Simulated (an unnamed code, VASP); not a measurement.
**SnO2 in VASP and in the unnamed code**

```xyz
3
Lattice="3.0621 0.0000 0.0000 -1.5310 2.6651 0.0000 0.0000 0.0000 28.8864" Properties=species:S:1:pos:R:3 pbc="T T T"
Sn    0.0000    1.7781    9.0000
O     1.5310    0.8877   10.2069
O     1.5310    0.8877    7.7931
```

Change from the starting cell: uniaxial_y strain +0.5%.

Alike in both runs: task single point; functional r2SCAN; k mesh 12 × 12 × 1; no spin polarisation.

```csv
,VASP,unnamed code
version,VASP 6.6.1,unnamed code
potentials or method,"VASP PAW PBE potentials, release 64 (Sn_d, O)","plane waves, PAW"
plane-wave cutoff (eV),520,500
occupations,"gaussian, width 0.01 eV",fixed
valence electrons in the cell,26,26
```

The unnamed code gave:

- gap on the k mesh at the Fermi level (eV): 1.01
- rms of the force components (eV/Å): 0.000

Q: What did VASP give for the same quantities?

A: gap on the k mesh at the Fermi level (eV): 0.99; rms of the force components (eV/Å): 0.051.

VASP's potentials were made for PBE, not for r2SCAN. Atom by atom the forces differ by 0.051 eV/Å (rms over components).

Cost of the runs:

|  | VASP | unnamed code |
| --- | --- | --- |
| wall time | not given | 11 s |
| run on | 1 core | 4 threads |
| processor | Intel Xeon 8259CL | Arm Neoverse V2 |
| launch command | `mpirun -np 1 vasp_std > vasp.out` | `dft run input.yaml --threads 4 --pin off --max-ram 5529MiB --backend cpu --events-out ev --progress --plain --runs-dir out` |

Each time is that of a single run on a host shared with other jobs, which can slow it. A run may also have computed things that aren't shown. The unnamed code was a development build.
